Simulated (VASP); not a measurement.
Wanted: the native input for a VASP 6.6.1 run.

- Task: single point
- Functional: PBE
- Dispersion: D3(BJ)
- Potentials or basis: VASP PAW PBE potentials, release 64 (C, Si)
- Cutoff: 520 eV
- k mesh: 6 × 6 × 1
- Occupations: gaussian, width 0.05 eV
- Spin: collinear spin
- Starting moments: [0.0, 0.0, 0.0, 0.0, 0.0, 0.0, 0.0, 0.0, 0.0, 0.0, 0.0, 0.0, 0.0, 0.0, 0.0, 0.0, 2.0] μB
- Dipole correction: yes
- Further INCAR settings: LREAL = Auto; ALGO = Normal; EDIFF = 1e-06; NBANDS = 52

The structure of SiC16 lies in POSCAR:

```
SiC16
1.0
    4.9298676323      0.0000000000      0.0000000000
    0.0000000000      4.4224271195      0.0000000000
    0.0000000000      0.0000000000     22.6937497910
C Si
16 1
Direct
    0.2500000000      0.4155274488      0.1762599851
    0.7500000000      0.4155274488      0.1762599851
    0.0000000000      0.5195584910      0.2001803947
    0.5000000000      0.5195584910      0.2001803947
    0.0000000000      0.7272227621      0.2480852155
    0.5000000000      0.7272227621      0.2480852155
    0.2500000000      0.8312538043      0.2720056251
    0.7500000000      0.8312538043      0.2720056251
    0.2500000000      0.0442051686      0.3198734326
    0.7500000000      0.0442051686      0.3198734326
    0.0000000000      0.1500808487      0.3425973485
    0.5000000000      0.1500808487      0.3425973485
    0.0000000000      0.3779776253      0.3900566375
    0.5000000000      0.3779776253      0.3900566375
    0.2500000000      0.4764186278      0.4095290499
    0.7500000000      0.4764186278      0.4095290499
    0.4166666667      0.4764186278      0.5196915406
```

These files were run (other wordings do the same):

INCAR

```
PREC = Accurate ; ENCUT = 520
EDIFF = 1E-6 ; ISMEAR = 0
SIGMA = 0.05 ; LREAL = Auto
LASPH = True ; NELM = 150
ALGO = Normal ; ISIF = 2
LWAVE = False ; LCHARG = True
ISPIN = 2 ; MAGMOM = 0 0 0 0 0 0 0 0 0 0 0 0 0 0 0 0 2
LORBIT = 11 ; LDIPOL = True
IDIPOL = 3 ; DIPOL = 0.5 0.5 0.308
GGA = PE ; IVDW = 12
LVHAR = True ; LVACPOTAV = True
NBANDS = 52 ; KPAR = 4
```

KPOINTS

```
Automatic mesh
0
Gamma
  6 6 1
```

Potentials or basis: VASP PAW PBE potentials, release 64 (C, Si).

The run is started by

```sh
$ cat potpaw_PBE.64/C/POTCAR potpaw_PBE.64/Si/POTCAR > POTCAR
$ mpirun -np 4 vasp_std > vasp.out
```

It gave:

The largest force is 4.057 eV/Å. The band gap on the k mesh is zero (filled and empty bands overlap), the net moment is -2.00 μB per cell and the site moments are C -0.64, +0.02, -0.09, -0.02, -0.01, +0.01, -0.00, +0.00, -0.08 (each value once); Si +0.18 μB. The valence electrons inside the program's atomic spheres are C 2.44, 2.63, 2.64, 2.65, 2.62, 2.67, 2.52, 2.51 (each value once); Si 1.44 and the dispersion energy per atom is -0.125 eV.

Wall time 29 min on 4 MPI ranks on Oxide Virtual Turin-like Processor, on a shared host, peak memory 1.2 GiB a rank.
